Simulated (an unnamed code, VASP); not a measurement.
# GaP in VASP and in the unnamed code

```
CELL_PARAMETERS angstrom
6.74569 0.00324 0.00198
5.64948 3.68615 0.00198
5.64948 1.68155 3.28025
ATOMIC_POSITIONS crystal
Ga 0.43575 0.43575 0.43575
Ga 0.56425 0.56425 0.56425
P 0.05770 0.05770 0.05770
P 0.94230 0.94230 0.94230
```

Alike in both runs: functional r2SCAN; k mesh 6 × 6 × 6; occupations gaussian, width 0.01 eV; no spin polarisation.

The unnamed code relaxed the structure, and its values are those at the end. VASP's run is a single point on that final structure, the one shown.

|  | VASP | unnamed code |
| --- | --- | --- |
| version | VASP 6.6.1 | unnamed code |
| potentials or method | VASP PAW PBE potentials, release 64 (Ga_d, P), cutoff 520 eV | plane waves, PAW |
| valence electrons in the cell | 36 | 36 |

```csv
,VASP,unnamed code,unnamed code less VASP
pressure (GPa),-0.1,0.0,+0.12
rms of the force components (eV/Å),0.027,0.000,-0.0271
```

VASP's potentials were made for PBE, not for r2SCAN. With one functional, cell and mesh, what is left measures potentials, basis and numerics.
